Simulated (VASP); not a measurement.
Wanted: the native input for a VASP 6.6.1 run.

```
Task                   : single point
Functional             : PBEsol
Potentials or basis    : VASP PAW PBE potentials, release 64 (Co, Si)
Cutoff                 : 520 eV
k mesh                 : 12 × 12 × 12
Occupations            : gaussian, width 0.05 eV
Spin                   : no spin polarisation
Dipole correction      : no
Further INCAR settings : ALGO = Normal; EDIFF = 1e-07; NBANDS = 16
```

The structure of CoSi2 lies in POSCAR:

```
CoSi2
1.0
    0.0000000000      2.6561265536      2.6561265536
    2.6561265536      0.0000000000      2.6561265536
    2.6561265536      2.6561265536      0.0000000000
Co Si
1 2
Direct
    0.0000000000      0.0000000000      0.0000000000
    0.2500000000      0.2500000000      0.2500000000
    0.7500000000      0.7500000000      0.7500000000
```

One way to write it, as run:

INCAR

```
ALGO     = Normal         # electronic algorithm
EDIFF    = 1E-7           # SCF threshold, eV
ENCUT    = 520            # plane-wave cutoff, eV
GGA      = PS             # functional
ISIF     = 2              # what is computed and relaxed
ISMEAR   = 0              # smearing method
LASPH    = True           # aspherical terms in the spheres
LCHARG   = False          # write CHGCAR
LREAL    = False          # projectors in reciprocal space
LWAVE    = False          # write WAVECAR
NBANDS   = 16             # bands
NELM     = 100            # most SCF steps
PREC     = Accurate       # precision mode
SIGMA    = 0.05           # smearing width, eV
```

KPOINTS

```
k-points
0
Gamma
  12 12 12
```

Potentials or basis: VASP PAW PBE potentials, release 64 (Co, Si).

Run with:

```console
$ cat potpaw_PBE.64/Co/POTCAR potpaw_PBE.64/Si/POTCAR > POTCAR
$ mpirun -np 1 vasp_std > vasp.out
```

Results of the run:

The pressure is 0.1 GPa and the band gap on the k mesh is zero (an odd number of electrons rules out a gap without spin polarisation).

Caveat: the PAW data sets were made with another functional, which shifts forces and pressure a little; the run has no spin polarisation.

It took 68 s on 1 thread of Intel Xeon 8259CL, with other jobs on the host, peak memory 0.18 GiB.
